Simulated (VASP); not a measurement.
# Zr2ScF3 (P6/mmm) in VASP: single point with PBE

Aim: the single point of Zr2ScF3 with PBE.

Everything below comes from runs of VASP 6.6.1. Logs are shortened: lines on timing, memory, paths and dates and some standing lists are left out, and cuts for length are marked.

### Step 1. The cell of the first run

Symmetry: P6/mmm, No. 191, hexagonal system. The conventional cell has a = 3.932 Å, b = 3.932 Å, c = 9.469 Å, α = 90.00°, β = 90.00°, γ = 120.00°. Within 2.5 Å of Zr (site symmetry 6mm) lie 1 F at 1.87 Å. Within 4.0 Å of Sc (site symmetry 6/mmm) lie 2 Zr at 2.86 Å and 6 Sc at 3.93 Å. F (site symmetry -6m2) has 6 F at 2.27 Å and 6 Zr at 2.94 Å within 3.0 Å. F (site symmetry 6/mmm) has 2 Zr at 1.87 Å and 6 F at 2.27 Å within 2.5 Å.

The cell was generated, and may not be a known phase.

### Step 2. Single point, PBE

INCAR

```
SYSTEM = Zr2ScF3
  PREC = Accurate
  ENCUT = 600
  EDIFF = 1E-6
  ISMEAR = 0
  SIGMA = 0.2
  LREAL = .False.
  LASPH = .True.
  NELM = 120
  ALGO = Normal
  ISIF = 2
  LWAVE = .False.
  LCHARG = .False.
  GGA = PE
  NBANDS = 37
  GGA_COMPAT = .False.
```

KPOINTS

```
regular mesh
0
Gamma
  5 5 2
  0 0 0
```

POSCAR

```
Zr2ScF3
1.0
    3.9321774701      0.0000000000      0.0000000000
   -1.9660887350      3.4053655813      0.0000000000
    0.0000000000      0.0000000000      9.4685008710
Zr Sc F
2 1 3
Direct
    0.0000000000      0.0000000000      0.8025189004
    0.0000000000      0.0000000000      0.1974810996
    0.0000000000      0.0000000000      0.5000000000
    0.3333333333      0.6666666667      0.0000000000
    0.6666666667      0.3333333333      0.0000000000
    0.0000000000      0.0000000000      0.0000000000
```

Potentials or basis: VASP PAW PBE potentials, release 64 (Zr_sv, Sc_sv, F).

Run with:

```sh
$ cat potpaw_PBE.64/Zr_sv/POTCAR potpaw_PBE.64/Sc_sv/POTCAR potpaw_PBE.64/F/POTCAR > POTCAR
$ mpirun -np 1 vasp_std > vasp.out
```

OUTCAR:

```text
SYSTEM = Zr2ScF3
   PREC = Accurate
   ENCUT = 600
   EDIFF = 1E-6
   ISMEAR = 0
   LREAL = .False.
   LASPH = .True.
   NELM = 120
   ISIF = 2
   GGA = PE

 ion  position               nearest neighbor table
   1  0.000  0.000  0.803-   6 1.87   3 2.86   2 3.74
   2  0.000  0.000  0.197-   6 1.87   3 2.86   1 3.74
   3  0.000  0.000  0.500-   1 2.86   2 2.86
   4  0.333  0.667  0.000-
   5  0.667  0.333  0.000-
   6  0.000  0.000  0.000-   1 1.87   2 1.87

  LATTYP: Found a hexagonal cell.
 ALAT       =     3.9321774701
 C/A-ratio  =     2.4079535939

  Lattice vectors:

 A1 = (   3.9321774701,   0.0000000000,   0.0000000000)
 A2 = (  -1.9660887350,   3.4053655813,   0.0000000000)
 A3 = (   0.0000000000,   0.0000000000,   9.4685008710)

Analysis of symmetry for initial positions (statically):
=====================================================================
 Subroutine PRICEL returns:
 Original cell was already a primitive cell.

 Routine SETGRP: Setting up the symmetry group for a
 hexagonal supercell.

 Subroutine GETGRP returns: Found 24 space group operations
 (whereof 24 operations were pure point group operations)
 out of a pool of 24 trial point group operations.

The static configuration has the point symmetry D_6h.

Analysis of symmetry for dynamics (positions and initial velocities):
=====================================================================
 Subroutine PRICEL returns:
 Original cell was already a primitive cell.

 Routine SETGRP: Setting up the symmetry group for a
 hexagonal supercell.

 Subroutine GETGRP returns: Found 24 space group operations
 (whereof 24 operations were pure point group operations)
 out of a pool of 24 trial point group operations.

The dynamic configuration has the point symmetry D_6h.

 Subroutine INISYM returns: Found 24 space group operations
 (whereof 24 operations are pure point group operations),
 and found     1 'primitive' translations

----------------------------------------------------------------------------------------

                                     Primitive cell

  volume of cell :     126.7880

  direct lattice vectors                    reciprocal lattice vectors
     3.932177470  0.000000000  0.000000000     0.254312021  0.146827114  0.000000000
    -1.966088735  3.405365581  0.000000000     0.000000000  0.293654228  0.000000000
     0.000000000  0.000000000  9.468500871     0.000000000  0.000000000  0.105613340

  length of vectors
     3.932177470  3.932177470  9.468500871     0.293654228  0.293654228  0.105613340

  position of ions in fractional coordinates (direct lattice)
     0.000000000  0.000000000  0.802518900
     0.000000000  0.000000000  0.197481100
     0.000000000  0.000000000  0.500000000
     0.333333333  0.666666667  0.000000000
     0.666666667  0.333333333  0.000000000
     0.000000000  0.000000000  0.000000000

  ion indices of the primitive-cell ions
   primitive index   ion index
                 1           1
                 2           2
                 3           3
                 4           4
                 5           5
                 6           6

----------------------------------------------------------------------------------------

 KPOINTS: regular mesh

Automatic generation of k-mesh.
 Grid dimensions read from file:
 generate k-points for:    5    5    2

 Generating k-lattice:

  Cartesian coordinates                     Fractional coordinates (reciprocal lattice)
     0.050862404  0.029365423  0.000000000     0.200000000 -0.000000000  0.000000000
     0.000000000  0.058730846  0.000000000     0.000000000  0.200000000  0.000000000
     0.000000000  0.000000000  0.052806670     0.000000000  0.000000000  0.500000000

  Length of vectors
     0.058730846  0.058730846  0.052806670

  Shift w.r.t. Gamma in fractional coordinates (k-lattice)
     0.000000000  0.000000000  0.000000000

 Subroutine IBZKPT returns following result:
 ===========================================

 Found     10 irreducible k-points:

 Following reciprocal coordinates:
            Coordinates               Weight
  0.000000  0.000000  0.000000      1.000000
  0.200000 -0.000000  0.000000      6.000000
  0.400000 -0.000000  0.000000      6.000000
  0.200000  0.200000  0.000000      6.000000
  0.400000  0.200000  0.000000      6.000000
  0.000000  0.000000  0.500000      1.000000
  0.200000 -0.000000  0.500000      6.000000
  0.400000 -0.000000  0.500000      6.000000
  0.200000  0.200000  0.500000      6.000000
  0.400000  0.200000  0.500000      6.000000
   k-points           NKPTS =     10   k-points in BZ     NKDIM =     10   number of bands    NBANDS=     37
   number of dos      NEDOS =    301   number of ions     NIONS =      6
   total plane-waves  NPLWV =  81920
   dimension x,y,z NGX =    32 NGY =   32 NGZ =   80
   dimension x,y,z NGXF=    64 NGYF=   64 NGZF=  160
   ions per type =               2   1   3
   NGX,Y,Z   is equivalent  to a cutoff of  13.53, 13.53, 14.05 a.u.
   NGXF,Y,Z  is equivalent  to a cutoff of  27.06, 27.06, 28.09 a.u.
 SYSTEM =  Zr2ScF3
   PREC   = accura    normal or accurate (medium, high low for compatibility)
   ISTART =      0    job   : 0-new  1-cont  2-samecut
   ICHARG =      2    charge: 1-file 2-atom 10-const
   ISPIN  =      1    spin polarized calculation?
   LNONCOLLINEAR =      F non collinear calculations
   LSORBIT =      F    spin-orbit coupling
   LASPH  =      T    aspherical Exc in radial PAW
   ENCUT  =  600.0 eV  44.10 Ry    6.64 a.u.   7.85  7.85 18.91*2*pi/ulx,y,z
   NELM   =    120;   NELMIN=  2; NELMDL= -5     # of ELM steps
   EDIFF  = 0.1E-05   stopping-criterion for ELM
   LREAL  =      F    real-space projection
   EDIFFG = 0.1E-04   stopping-criterion for IOM
   NSW    =      0    number of steps for IOM
   IBRION =     -1    ionic relax: 0-MD 1-quasi-New 2-CG
   NFREE  =      0    steps in history (QN), initial steepest desc. (CG)
   ISIF   =      2    stress and relaxation
   ISYM   =      2    0-nonsym 1-usesym 2-fastsym
   POTIM  = 0.5000    time-step for ionic-motion
   TEBEG  =    0.0;   TEEND  =   0.0 temperature during run
   PSTRESS=    0.0 pullay stress
   NELECT =      56.0000    total number of electrons
   NUPDOWN=      -1.0000    fix difference up-down
   EMIN   =  10.00;   EMAX   =-10.00  energy-range for DOS
   EFERMI =   0.00;   METHOD = LEGACY
   ISMEAR =     0;   SIGMA  =   0.20  broadening in eV -4-tet -1-fermi 0-gaus
   EFERMI_NEDOS =   21; number of points for ismear=-14 and -15
   IALGO  =     38    algorithm
   IMIX   =      4    mixing-type and parameters
     AMIX     =   0.40;   BMIX     =  1.00
     AMIX_MAG =   1.60;   BMIX_MAG =  1.00
  volume/ion in A,a.u.               =      21.13       142.60
  Fermi-wavevector in a.u.,A,eV,Ry     =   1.246746  2.356009 21.148580  1.554377
  Thomas-Fermi vector in A             =   2.380910
   LORBIT       =      0    0 simple, 1 ext, 2 COOP (PROOUT), +10 PAW based schemes
   GGA     = PE    functional components
   LHFCALC =     F    Hartree Fock is set to
   AEXX    =    0.0000 exact exchange contribution
   IVDW    =     0    specifies the selected vdW correction
   LEPSILON=     F    determine dielectric tensor
   LRPA    =     F    only Hartree local field effects (RPA)
 non-spin polarized calculation
 Gauss-broadening in eV      SIGMA  =   0.20
  energy-cutoff  :      600.00
  volume of cell :      126.79
 maximum number of plane-waves:      4252
 NGX is ok and might be reduce to    32

 number of electron      56.0000012 magnetization

 Free energy of the ion-electron system (eV)
  ---------------------------------------------------
  ext. energy  EPLUGINS =         0.00000000
  ---------------------------------------------------
  free energy    TOTEN  =       -31.81048769 eV

  energy without entropy =      -31.71100808  energy(sigma->0) =      -31.76074788

 E-fermi :   3.8975     XC(G=0):  -9.3741

 val. band max:        3.8892926852   @ k =   0.4000  -0.0000   0.0000
 cond. band min:       3.9347546254   @ k =   0.4000   0.2000   0.5000
 fundamental gap:      0.0454619401
 Fermi energy:         3.8975005089

 k-point     1 :       0.0000    0.0000    0.0000
  band No.  band energies     occupation
      1     -46.6914      2.00000
      2     -46.6740      2.00000
      3     -46.2757      2.00000
      4     -26.1962      2.00000
      5     -25.1990      2.00000
      6     -24.9301      2.00000
[... 29 lines left out ...]
     36       5.3050      0.00000
     37       5.7600      0.00000

 k-point     2 :       0.2000   -0.0000    0.0000
  band No.  band energies     occupation
      1     -46.6896      2.00000
      2     -46.6722      2.00000
      3     -46.2747      2.00000
      4     -26.1835      2.00000
      5     -25.1958      2.00000
      6     -24.9437      2.00000
[... 29 lines left out ...]
     36       5.5686      0.00000
     37       5.8558      0.00000

 k-point     3 :       0.4000   -0.0000    0.0000
  band No.  band energies     occupation
      1     -46.6866      2.00000
      2     -46.6693      2.00000
      3     -46.2731      2.00000
      4     -26.1629      2.00000
      5     -25.1906      2.00000
      6     -24.9658      2.00000
[... 29 lines left out ...]
     36       6.1767      0.00000
     37       6.2004      0.00000

 k-point     4 :       0.2000    0.2000    0.0000
  band No.  band energies     occupation
      1     -46.6872      2.00000
      2     -46.6699      2.00000
      3     -46.2734      2.00000
      4     -26.1669      2.00000
      5     -25.1916      2.00000
      6     -24.9580      2.00000
[... 29 lines left out ...]
     36       5.9321      0.00000
     37       6.0642      0.00000
[... 123 lines left out ...]
      1     -46.6827      2.00000
      2     -46.6735      2.00000
      3     -46.2729      2.00000
      4     -26.2040      2.00000
      5     -24.9656      2.00000
      6     -24.9390      2.00000
[... 29 lines left out ...]
     36       5.8752      0.00000
     37       5.8995      0.00000

 k-point     9 :       0.2000    0.2000    0.5000
  band No.  band energies     occupation
      1     -46.6832      2.00000
      2     -46.6740      2.00000
      3     -46.2732      2.00000
      4     -26.2078      2.00000
      5     -24.9579      2.00000
      6     -24.9414      2.00000
[... 29 lines left out ...]
     36       5.3806      0.00000
     37       6.0118      0.00000

 k-point    10 :       0.4000    0.2000    0.5000
  band No.  band energies     occupation
      1     -46.6817      2.00000
      2     -46.6726      2.00000
      3     -46.2724      2.00000
      4     -26.1979      2.00000
      5     -24.9647      2.00000
      6     -24.9483      2.00000
[... 29 lines left out ...]
     36       5.6058      0.00000
     37       6.6385      0.00000

------------------------ aborting loop because EDIFF is reached ----------------------------------------

  FORCE on cell =-STRESS in cart. coord.  units (eV):
  Direction    XX          YY          ZZ          XY          YZ          ZX
  --------------------------------------------------------------------------------------
  -------------------------------------------------------------------------------------
  Total       -0.1406041     -0.1406041      0.3287373     -0.0000000      0.0000000      0.0000000
  in kB       -1.7767675     -1.7767675      4.1541430     -0.0000000      0.0000000      0.0000000
  external PRESSURE =       0.2002027 kB  Pullay stress =       0.0000000 kB

 VOLUME and BASIS-vectors are now :
 -----------------------------------------------------------------------------
  energy-cutoff  :      600.00
  volume of cell :      126.79
      direct lattice vectors                 reciprocal lattice vectors
     3.932177470  0.000000000  0.000000000     0.254312021  0.146827114  0.000000000
    -1.966088735  3.405365581  0.000000000     0.000000000  0.293654228  0.000000000
     0.000000000  0.000000000  9.468500871     0.000000000  0.000000000  0.105613340

 POSITION                                       TOTAL-FORCE (eV/Angst)
 -----------------------------------------------------------------------------------
      0.00000      0.00000      7.59865         0.000000     -0.000000     -0.151920
      0.00000      0.00000      1.86985        -0.000000      0.000000      0.151920
      0.00000      0.00000      4.73425        -0.000000     -0.000000      0.000000
     -0.00000      2.27024      0.00000        -0.000000     -0.000000      0.000000
      1.96609      1.13512      0.00000         0.000000     -0.000000      0.000000
      0.00000      0.00000      0.00000        -0.000000     -0.000000      0.000000
 -----------------------------------------------------------------------------------
    total drift:                               -0.000000      0.000000     -0.000000

  FREE ENERGIE OF THE ION-ELECTRON SYSTEM (eV)
  ---------------------------------------------------
  free  energy   TOTEN  =       -31.8104876937 eV

  energy  without entropy=      -31.7110080757  energy(sigma->0) =      -31.76074788
```

Wall time 2 min (1 thread of Intel Xeon 8481C, shared host); peak memory 0.29 GiB.

Results:

```
Free energy            : -31.8105 eV
Pressure               : 0.0 GPa
Largest force          : 0.152 eV/Å
Band gap on the k mesh : zero (bands 28 and 29 overlap by 0.78 eV)
```

Forces on the atoms (eV/Å):
```
Zr   0.000  0.000 -0.152
Zr   0.000  0.000  0.152
Sc   0.000  0.000  0.000
F    0.000  0.000  0.000
F    0.000  0.000  0.000
F    0.000  0.000  0.000
```

Levels at points of the mesh, in eV from the Fermi level:
| k point | band 26 | band 27 | band 28 | band 29 | band 30 | band 31 |
| --- | --- | --- | --- | --- | --- | --- |
| (0.00, 0.00, 0.00) | -0.83 | -0.83 | -0.11 | 0.42 | 0.42 | 0.48 |
| (0.00, 0.00, 0.50) | -0.83 | 0.11 | 0.33 | 0.33 | 0.49 | 0.51 |

Caveat: the k points lie up to 0.37 Å⁻¹ apart, too coarse for converged energies and pressures of a metal.

The gap in the log of VASP goes by the Fermi energy; the results here count the filled bands.